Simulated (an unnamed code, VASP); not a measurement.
# In3Se in VASP and in the unnamed code

```
In Se
1.0
     4.54783    0.00000    0.00000
    -2.27391    3.93853    0.00000
     0.00000    0.00000    8.24003
In Se
3 1
Direct
  0.00000 0.00000 0.30538
  0.00000 0.00000 0.69462
  0.66667 0.33333 0.50000
  0.00000 0.00000 0.00000
```

Alike in both runs: functional PBE; k mesh 6 × 6 × 2; occupations gaussian, width 0.1 eV; no spin polarisation.

The unnamed code relaxed the structure, and its values are those at the end. VASP's run is a single point on that final structure, the one shown.

|  | VASP | unnamed code |
| --- | --- | --- |
| version | VASP 6.6.1 | unnamed code |
| potentials or method | VASP PAW PBE potentials, release 64 (In_d, Se) | scalar-relativistic, plane waves, PAW |
| plane-wave cutoff (eV) | 520 | 420 |
| valence electrons in the cell | 45 | 55 |

|  | VASP | unnamed code | unnamed code less VASP |
| --- | --- | --- | --- |
| gap on the k mesh at the Fermi level (eV) | none | none | - |
| pressure (GPa) | 0.1 | 0.1 | +0.01 |
| rms of the force components (eV/Å) | 0.001 | 0.003 | +0.0026 |

A gap of «none» marks a metal or a gap that the smearing closes. With one functional, cell and mesh, what is left measures potentials, basis and numerics. VASP's potentials hold 45 valence electrons a cell and the unnamed code's 55, so a difference there can come from the potentials and not from the codes.

The k mesh is coarse, so the values compare programs but aren't converged.

Cost of the runs:

|  | VASP | unnamed code |
| --- | --- | --- |
| wall time | not given | 49 s |
| run on | 1 core | 1 thread |
| processor | Intel Xeon 8259CL | AMD EPYC 7R43 (Zen 3) |
| launch command | `mpirun -np 1 vasp_std > vasp.out` | `dft run input.yaml --threads 1 --pin off --max-ram 2560MiB --backend cpu --events-out ev --progress --plain --runs-dir out` |

Each run was timed once on a shared host, so it is rough. The unnamed code's time covers its whole relaxation, of 7 steps. The unnamed code was a development build.
